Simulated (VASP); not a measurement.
# TeWSe (r_r2.a) in VASP: single point with PBEsol+D4

Aim: the single point of TeWSe (r_r2.a) with PBEsol+D4.

All numbers are computed with VASP 6.6.1; they aren't measurements. Logs are shortened: lines on timing, memory, paths and dates and some standing lists are left out, and cuts for length are marked.

## (1) The cell of the first run

The cell holds a slab with vacuum, 3 atoms: a = 3.315 Å, b = 3.315 Å, c = 26.280 Å, α = 90.00°, β = 90.00°, γ = 120.00°.

## (2) Single point, PBEsol+D4

INCAR reads:

```
SYSTEM = TeWSe
ALGO     = Normal         ! electronic algorithm
DIPOL    = 0.5 0.5 0.343
EDIFF    = 1E-6           ! SCF threshold, eV
ENCUT    = 400            ! plane-wave cutoff, eV
GGA      = PS             ! functional
GGA_COMPAT= .FALSE.      
IDIPOL   = 3            
ISIF     = 2              ! what is computed and relaxed
ISMEAR   = 0              ! smearing method
IVDW     = 13             ! dispersion correction
LASPH    = .TRUE.         ! aspherical terms in the spheres
LCHARG   = .FALSE.        ! write CHGCAR
LDIPOL   = .TRUE.       
LREAL    = .FALSE.        ! projectors in reciprocal space
LWAVE    = .FALSE.        ! write WAVECAR
NBANDS   = 20             ! bands
NELM     = 120            ! most SCF steps
NELMDL   = -8           
PREC     = Accurate       ! precision mode
SIGMA    = 0.04           ! smearing width, eV
```

KPOINTS reads:

```
k-points
0
G
  12 12 1
  0 0 0
```

POSCAR reads:

```
TeWSe
1.0
    3.3146613598      0.0000000000      0.0000000000
   -1.6573306799      2.8705809425      0.0000000000
    0.0000000000      0.0000000000     26.2800000000
Se W Te
1 1 1
Direct
    0.6666666667      0.3333333333      0.2774968983
    0.3333333333      0.6666666667      0.3399586014
    0.6666666667      0.3333333333      0.4120473853
```

Potentials or basis: VASP PAW PBE potentials, release 64 (Se, W_sv, Te).

The run is started by

```
cat potpaw_PBE.64/Se/POTCAR potpaw_PBE.64/W_sv/POTCAR potpaw_PBE.64/Te/POTCAR > POTCAR
mpirun -np 1 vasp_std > vasp.out
```

OUTCAR:

```text
SYSTEM = TeWSe
   EDIFF = 1E-6
   ENCUT = 400
   GGA = PS
   ISIF = 2
   ISMEAR = 0
   IVDW = 13
   LASPH = .TRUE.
   LREAL = .FALSE.
   NELM = 120
   NELMDL = -8
   PREC = Accurate

 ion  position               nearest neighbor table
   1  0.667  0.333  0.277-   2 2.52   2 2.52   2 2.52
   2  0.333  0.667  0.340-   1 2.52   1 2.52   1 2.52   3 2.69   3 2.69   3 2.69
   3  0.667  0.333  0.412-   2 2.69   2 2.69   2 2.69

  LATTYP: Found a hexagonal cell.
 ALAT       =     3.3146613598
 C/A-ratio  =     7.9284117282

  Lattice vectors:

 A1 = (   3.3146613598,   0.0000000000,   0.0000000000)
 A2 = (  -1.6573306799,   2.8705809425,   0.0000000000)
 A3 = (   0.0000000000,   0.0000000000,  26.2800000000)

Analysis of symmetry for initial positions (statically):
=====================================================================
 Subroutine PRICEL returns:
 Original cell was already a primitive cell.

 Routine SETGRP: Setting up the symmetry group for a
 hexagonal supercell.

 Subroutine GETGRP returns: Found  6 space group operations
 (whereof  6 operations were pure point group operations)
 out of a pool of 24 trial point group operations.

The static configuration has the point symmetry C_3v.

Analysis of symmetry for dynamics (positions and initial velocities):
=====================================================================
 Subroutine PRICEL returns:
 Original cell was already a primitive cell.

 Routine SETGRP: Setting up the symmetry group for a
 hexagonal supercell.

 Subroutine GETGRP returns: Found  6 space group operations
 (whereof  6 operations were pure point group operations)
 out of a pool of 24 trial point group operations.

The dynamic configuration has the point symmetry C_3v.

 Subroutine INISYM returns: Found  6 space group operations
 (whereof  6 operations are pure point group operations),
 and found     1 'primitive' translations

----------------------------------------------------------------------------------------

                                     Primitive cell

  volume of cell :     250.0543

  direct lattice vectors                    reciprocal lattice vectors
     3.314661360  0.000000000  0.000000000     0.301689944  0.174180770  0.000000000
    -1.657330680  2.870580943  0.000000000     0.000000000  0.348361541  0.000000000
     0.000000000  0.000000000 26.280000000     0.000000000  0.000000000  0.038051750

  length of vectors
     3.314661360  3.314661360 26.280000000     0.348361541  0.348361541  0.038051750

  position of ions in fractional coordinates (direct lattice)
     0.666666667  0.333333333  0.277496898
     0.333333333  0.666666667  0.339958601
     0.666666667  0.333333333  0.412047385

  ion indices of the primitive-cell ions
   primitive index   ion index
                 1           1
                 2           2
                 3           3

----------------------------------------------------------------------------------------

 KPOINTS: k-points

Automatic generation of k-mesh.
 Grid dimensions read from file:
 generate k-points for:   12   12    1

 Generating k-lattice:

  Cartesian coordinates                     Fractional coordinates (reciprocal lattice)
     0.025140829  0.014515064  0.000000000     0.083333333  0.000000000  0.000000000
     0.000000000  0.029030128  0.000000000     0.000000000  0.083333333  0.000000000
     0.000000000  0.000000000  0.038051750     0.000000000  0.000000000  1.000000000

  Length of vectors
     0.029030128  0.029030128  0.038051750

  Shift w.r.t. Gamma in fractional coordinates (k-lattice)
     0.000000000  0.000000000  0.000000000

 Subroutine IBZKPT returns following result:
 ===========================================

 Found     19 irreducible k-points:

 Following reciprocal coordinates:
            Coordinates               Weight
  0.000000  0.000000  0.000000      1.000000
  0.083333  0.000000  0.000000      6.000000
  0.166667  0.000000  0.000000      6.000000
  0.250000  0.000000  0.000000      6.000000
  0.333333  0.000000  0.000000      6.000000
  0.416667  0.000000  0.000000      6.000000
[... 11 lines left out ...]
  0.333333  0.250000  0.000000     12.000000
  0.333333  0.333333  0.000000      2.000000
   k-points           NKPTS =     19   k-points in BZ     NKDIM =     19   number of bands    NBANDS=     20
   number of dos      NEDOS =    301   number of ions     NIONS =      3
   total plane-waves  NPLWV = 103680
   dimension x,y,z NGX =    24 NGY =   24 NGZ =  180
   dimension x,y,z NGXF=    48 NGYF=   48 NGZF=  360
   ions per type =               1   1   1
   NGX,Y,Z   is equivalent  to a cutoff of  12.04, 12.04, 11.39 a.u.
   NGXF,Y,Z  is equivalent  to a cutoff of  24.07, 24.07, 22.77 a.u.
 SYSTEM =  TeWSe
   PREC   = accura    normal or accurate (medium, high low for compatibility)
   ISTART =      0    job   : 0-new  1-cont  2-samecut
   ICHARG =      2    charge: 1-file 2-atom 10-const
   ISPIN  =      1    spin polarized calculation?
   LNONCOLLINEAR =      F non collinear calculations
   LSORBIT =      F    spin-orbit coupling
   LASPH  =      T    aspherical Exc in radial PAW
   ENCUT  =  400.0 eV  29.40 Ry    5.42 a.u.   5.41  5.41 42.86*2*pi/ulx,y,z
   NELM   =    120;   NELMIN=  2; NELMDL= -8     # of ELM steps
   EDIFF  = 0.1E-05   stopping-criterion for ELM
   LREAL  =      F    real-space projection
[... 7 lines left out ...]
   TEBEG  =    0.0;   TEEND  =   0.0 temperature during run
   PSTRESS=    0.0 pullay stress
   NELECT =      26.0000    total number of electrons
   NUPDOWN=      -1.0000    fix difference up-down
   EMIN   =  10.00;   EMAX   =-10.00  energy-range for DOS
   EFERMI =   0.00;   METHOD = LEGACY
   ISMEAR =     0;   SIGMA  =   0.04  broadening in eV -4-tet -1-fermi 0-gaus
   EFERMI_NEDOS =   21; number of points for ismear=-14 and -15
   IALGO  =     38    algorithm
   IMIX   =      4    mixing-type and parameters
     AMIX     =   0.40;   BMIX     =  1.00
     AMIX_MAG =   1.60;   BMIX_MAG =  1.00
  volume/ion in A,a.u.               =      83.35       562.48
  Fermi-wavevector in a.u.,A,eV,Ry     =   0.769818  1.454744  8.063073  0.592619
  Thomas-Fermi vector in A             =   1.870888
   LORBIT       =      0    0 simple, 1 ext, 2 COOP (PROOUT), +10 PAW based schemes
   GGA     = PS    functional components
   LHFCALC =     F    Hartree Fock is set to
   AEXX    =    0.0000 exact exchange contribution
   IVDW    =    13    specifies the selected vdW correction
   LEPSILON=     F    determine dielectric tensor
   LRPA    =     F    only Hartree local field effects (RPA)
 non-spin polarized calculation
 Gauss-broadening in eV      SIGMA  =   0.04
  energy-cutoff  :      400.00
  volume of cell :      250.05
 maximum number of plane-waves:      4609
 NGX is ok and might be reduce to    24
   NGX = 11   NGY = 11   NGZ = 85

 dipolmoment           0.000000      0.000000      0.000004 electrons x Angstroem

 number of electron      25.9999996 magnetization

 dipolmoment           0.000000      0.000000     -0.036201 electrons x Angstroem

 Free energy of the ion-electron system (eV)
  ---------------------------------------------------
  ext. energy  EPLUGINS =         0.00000000
  ---------------------------------------------------
  free energy    TOTEN  =       -22.01312527 eV

  energy without entropy =      -22.01312527  energy(sigma->0) =      -22.01312527

 E-fermi :  -1.4141     XC(G=0):  -3.2467

 val. band max:       -1.7576422591   @ k =   0.3333   0.3333   0.0000
 cond. band min:      -0.2949081665   @ k =   0.1667   0.1667   0.0000
 fundamental gap:      1.4627340926
 Fermi energy:        -1.4141466498

 k-point     1 :       0.0000    0.0000    0.0000
  band No.  band energies     occupation
      1     -75.4854      2.00000
      2     -39.7900      2.00000
      3     -39.6080      2.00000
      4     -39.6080      2.00000
      5     -16.0980      2.00000
      6     -14.6796      2.00000
[... 12 lines left out ...]
     19       3.0685      0.00000
     20       3.1915      0.00000

 k-point     2 :       0.0833    0.0000    0.0000
  band No.  band energies     occupation
      1     -75.4848      2.00000
      2     -39.7871      2.00000
      3     -39.6226      2.00000
      4     -39.6114      2.00000
      5     -15.9950      2.00000
      6     -14.5971      2.00000
[... 12 lines left out ...]
     19       3.2780      0.00000
     20       3.3225      0.00000

 k-point     3 :       0.1667    0.0000    0.0000
  band No.  band energies     occupation
      1     -75.4831      2.00000
      2     -39.7794      2.00000
      3     -39.6624      2.00000
      4     -39.6208      2.00000
      5     -15.7038      2.00000
      6     -14.3498      2.00000
[... 12 lines left out ...]
     19       3.6714      0.00000
     20       3.7096      0.00000

 k-point     4 :       0.2500    0.0000    0.0000
  band No.  band energies     occupation
      1     -75.4808      2.00000
      2     -39.7688      2.00000
      3     -39.7162      2.00000
      4     -39.6336      2.00000
      5     -15.2816      2.00000
      6     -13.9394      2.00000
[... 12 lines left out ...]
     19       4.2061      0.00000
     20       4.3208      0.00000

 k-point     5 :       0.3333    0.0000    0.0000
  band No.  band energies     occupation
      1     -75.4784      2.00000
      2     -39.7696      2.00000
      3     -39.7579      2.00000
      4     -39.6463      2.00000
      5     -14.8297      2.00000
      6     -13.3871      2.00000
[... 12 lines left out ...]
     19       4.3476      0.00000
     20       4.8441      0.00000
[... 238 lines left out ...]
      6     -12.3347      2.00000
[... 12 lines left out ...]
     19       5.5000      0.00000
     20       6.0743      0.00000

 k-point    17 :       0.2500    0.2500    0.0000
  band No.  band energies     occupation
      1     -75.4761      2.00000
      2     -39.7827      2.00000
      3     -39.7474      2.00000
      4     -39.6995      2.00000
      5     -14.3618      2.00000
      6     -12.6191      2.00000
[... 12 lines left out ...]
     19       5.2682      0.00000
     20       5.5184      0.00000

 k-point    18 :       0.3333    0.2500    0.0000
  band No.  band energies     occupation
      1     -75.4753      2.00000
      2     -39.7853      2.00000
      3     -39.7435      2.00000
      4     -39.7210      2.00000
      5     -14.1803      2.00000
      6     -12.2247      2.00000
[... 12 lines left out ...]
     19       4.8658      0.00000
     20       6.0575      0.00000

 k-point    19 :       0.3333    0.3333    0.0000
  band No.  band energies     occupation
      1     -75.4750      2.00000
      2     -39.7682      2.00000
      3     -39.7470      2.00000
      4     -39.7421      2.00000
      5     -14.1148      2.00000
      6     -12.0748      2.00000
[... 12 lines left out ...]
     19       4.3204      0.00000
     20       6.4292      0.00000

------------------------ aborting loop because EDIFF is reached ----------------------------------------

 vacuum level on the upper side and lower side of the slab       (xc-potential included)        -0.345         0.329

  DFT-D4 for vdW energy calculation

  Edisp (eV):   -0.65562

  FORCE on cell =-STRESS in cart. coord.  units (eV):
  Direction    XX          YY          ZZ          XY          YZ          ZX
  --------------------------------------------------------------------------------------
  -------------------------------------------------------------------------------------
  Total       1.16418     1.16418     0.13281     0.00000     0.00000     0.00000
  in kB       7.45929     7.45929     0.85095     0.00000     0.00000     0.00000
  external pressure =        5.26 kB  Pullay stress =        0.00 kB

 VOLUME and BASIS-vectors are now :
 -----------------------------------------------------------------------------
  energy-cutoff  :      400.00
  volume of cell :      250.05
      direct lattice vectors                 reciprocal lattice vectors
     3.314661360  0.000000000  0.000000000     0.301689944  0.174180770  0.000000000
    -1.657330680  2.870580943  0.000000000     0.000000000  0.348361541  0.000000000
     0.000000000  0.000000000 26.280000000     0.000000000  0.000000000  0.038051750

 POSITION                                       TOTAL-FORCE (eV/Angst)
 -----------------------------------------------------------------------------------
      1.65733      0.95686      7.29262        -0.000000      0.000000     -0.054991
     -0.00000      1.91372      8.93411         0.000000     -0.000000      0.025298
      1.65733      0.95686     10.82861        -0.000000      0.000000      0.029693
 -----------------------------------------------------------------------------------
    total drift:                                0.000000     -0.000000     -0.000331

  FREE ENERGIE OF THE ION-ELECTRON SYSTEM (eV)
  ---------------------------------------------------
  free  energy   TOTEN  =       -22.6687499141 eV

  energy  without entropy=      -22.6687499141  energy(sigma->0) =      -22.66874991

 vacuum level on the upper side and lower side of the slab         2.841         3.529
```

It took 2 min on 1 thread of Intel Xeon 6975P-C, shared host; peak memory 0.35 GiB.

Results:

| Item | Value |
| --- | --- |
| Free energy | -22.6687 eV |
| Largest force | 0.055 eV/Å |
| Band gap on the k mesh | 1.46 eV, indirect (least direct gap 1.77 eV) |
| Dispersion energy per atom | -0.219 eV |

Forces in eV/Å, atoms in the order of the input:
```
Se   0.000  0.000 -0.055
W    0.000  0.000  0.025
Te   0.000  0.000  0.030
```

Caveat: the PAW data sets were made with another functional, which shifts forces and pressure a little; spin-orbit coupling is left out, which moves the levels of the heavy elements.
